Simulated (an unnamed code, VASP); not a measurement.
**Two plane-wave programs on AgCl**

Contents of INCAR:

```
SYSTEM = AgCl
PREC = Accurate
ENCUT = 520
EDIFF = 1E-7
ISMEAR = 0
SIGMA = 0.01
LREAL = .FALSE.
LASPH = .TRUE.
NELM = 80
ALGO = Normal
ISIF = 2
LWAVE = .FALSE.
LCHARG = .FALSE.
NBANDS = 16
```

KPOINTS

```
Automatic mesh
0
G
  8 8 8
  0 0 0
```

File POSCAR:

```
AgCl
1.0
    3.3955880235      0.0000000000      0.0000000000
    0.0000000000      3.3955880235      0.0000000000
    0.0000000000      0.0000000000      3.3955880235
Ag Cl
1 1
Direct
    0.0000000000      0.0000000000      0.0000000000
    0.5000000000      0.5000000000      0.5000000000
```

Input for the unnamed code:

```yaml
crystal:
  lattice:
    - [3.3955880235, 0.0, 0.0]
    - [0.0, 3.3955880235, 0.0]
    - [0.0, 0.0, 3.3955880235]
  atoms:
    - { symbol: Ag, position: [0.0, 0.0, 0.0] }
    - { symbol: Cl, position: [0.5, 0.5, 0.5] }
kpoints:
  mp_grid: { grid: [8, 8, 8] }
  band_path:
    path:
      - [0.0, 0.0, 0.0]
      - [0.0, 0.5, 0.0]
      - [0.5, 0.5, 0.0]
      - [0.5, 0.5, 0.5]
      - [0.0, 0.0, 0.5]
    npoints: 1
hamiltonian:
  xc: lda
scf:
  occupations: { method: fixed }
  n_extra_bands: 4
output:
  forces: true
  stress: true
  eigenvalues: true
```

Alike in both runs: task single point; functional LDA; k mesh 8 × 8 × 8; no spin polarisation.

|  | VASP | unnamed code |
| --- | --- | --- |
| version | VASP 6.6.1 | unnamed code |
| potentials or method | VASP PAW LDA potentials, release 64 (Ag, Cl) | plane waves, PAW |
| plane-wave cutoff (eV) | 520 | 420 |
| occupations | gaussian, width 0.01 eV | fixed |
| valence electrons in the cell | 18 | 26 |

```csv
,VASP,unnamed code,unnamed code less VASP
gap on the k mesh at the Fermi level (eV),0.32,0.29,-0.031
pressure (GPa),-6.3,-6.3,+0.02
```

LDA's correlation is that of Perdew and Zunger in VASP and of Perdew and Wang (1992) in the unnamed code. VASP's potentials hold 18 valence electrons a cell and the unnamed code's 26, so a difference there can come from the potentials and not from the codes.

Run times:

|  | unnamed code | VASP |
| --- | --- | --- |
| wall time | 5.2 s | not given |
| run on | 2 threads | 1 core |
| processor | not recorded | AMD EPYC 9755 |
| launch command | `dft run input.yaml --threads 2 --pin off --max-ram 2211MiB --backend cpu --events-out ev --progress --plain --runs-dir out` | `mpirun -np 1 vasp_std > vasp.out` |

Each run was timed once on a host shared with other jobs, which can slow it. A run may also have computed things that aren't shown. The unnamed code was a development build. These times show the scale of the cost.
